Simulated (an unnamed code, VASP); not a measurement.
One calculation of Be, two programs

```
Be
1.0
     2.26264    0.00000    0.00000
    -1.13132    1.95950    0.00000
     0.00000    0.00000    3.56680
Be
2
Direct
  0.33333 0.66667 0.25000
  0.66667 0.33333 0.75000
```

Alike in both runs: functional PBE; k mesh 21 × 21 × 12; occupations gaussian, width 0.1 eV; no spin polarisation.

The unnamed code relaxed the structure, and its values are those at the end. VASP's run is a single point on that final structure, the one shown.

```csv
,VASP,unnamed code
version,VASP 6.6.1,unnamed code
potentials or method,"VASP PAW PBE potentials, release 64 (Be)","scalar-relativistic, plane waves, PAW"
plane-wave cutoff (eV),520,420
valence electrons in the cell,4,4
```

|  | VASP | unnamed code | unnamed code less VASP |
| --- | --- | --- | --- |
| gap on the k mesh at the Fermi level (eV) | none | none | - |
| pressure (GPa) | 0.2 | 0.0 | -0.16 |

A gap of «none» marks a metal or a gap that the smearing closes. With one functional, cell and mesh, what is left measures potentials, basis and numerics.

Cost of the runs:

- unnamed code: 17 s of wall time on 1 thread (processor not recorded), started by `dft run input.yaml --threads 1 --pin off --max-ram 1331MiB --backend cpu --events-out ev --progress --plain --runs-dir out`.

Each time is that of a single run on a host shared with other jobs, which can slow it. The unnamed code's time covers its whole relaxation, of 4 steps. The unnamed code was a development build. These times show the scale of the cost.
